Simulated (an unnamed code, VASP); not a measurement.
ScAl3 in VASP and in the unnamed code

```
Sc Al
1.0
     4.07022    0.00000    0.00000
     0.00000    4.07022    0.00000
     0.00000    0.00000    4.07022
Sc Al
1 3
Direct
  0.00000 0.00000 0.00000
  0.50000 0.00000 0.50000
  0.00000 0.50000 0.50000
  0.50000 0.50000 0.00000
```

Alike in both runs: functional r2SCAN; dispersion D4; k mesh 6 × 6 × 6; occupations methfessel-paxton of order 1, width 0.05 eV; no spin polarisation.

The unnamed code relaxed the structure, and its values are those at the end. VASP's run is a single point on that final structure, the one shown.

```csv
,VASP,unnamed code
version,VASP 6.6.1,unnamed code
potentials or method,"VASP PAW PBE potentials, release 64 (Sc_sv, Al), cutoff 520 eV","plane waves, PAW"
valence electrons in the cell,20,20
```

```csv
,VASP,unnamed code,unnamed code less VASP
pressure (GPa),0.0,0.0,0.00
```

VASP's potentials were made for PBE, not for r2SCAN.

How long it took:

- unnamed code: 12 s of wall time on 1 thread of an Arm Neoverse V2.

Each run was timed once on a shared host, so it is rough. The unnamed code's time covers its whole relaxation, of 4 steps. The unnamed code was a development build. These times show the scale of the cost.
